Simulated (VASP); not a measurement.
GeSb2Te4, 21 atoms in the cell. The cell holds a disordered packing, 21 atoms: a = 8.599 Å, b = 8.793 Å, c = 9.250 Å, α = 88.18°, β = 92.61°, γ = 86.98°. 

* Program: VASP 6.6.1
* Task: single point
* Functional: PBE
* Potentials or basis: VASP PAW PBE potentials, release 64 (Ge_d, Sb, Te)
* Cutoff: 410 eV
* k mesh: 1 × 1 × 1, shifted
* Occupations: fermi-dirac, width 0.0758 eV
* Spin: no spin polarisation
* Dipole correction: no
* Further INCAR settings: ALGO = Normal; EDIFF = 1e-06; NBANDS = 88; ISYM = 0

Potentials or basis: VASP PAW PBE potentials, release 64 (Ge_d, Sb, Te).

Command:

```console
$ cat potpaw_PBE.64/Ge_d/POTCAR potpaw_PBE.64/Sb/POTCAR potpaw_PBE.64/Te/POTCAR > POTCAR
$ mpirun -np 1 vasp_std > vasp.out
```

Hardware: 1 thread of Intel Xeon 8481C (shared host).

**Question.** Estimate the wall time of this run.

**Answer.** Wall time 2 min on 1 thread of Intel Xeon 8481C, on a shared host, peak memory 0.49 GiB. Counts: scf iterations 16, k points 1.
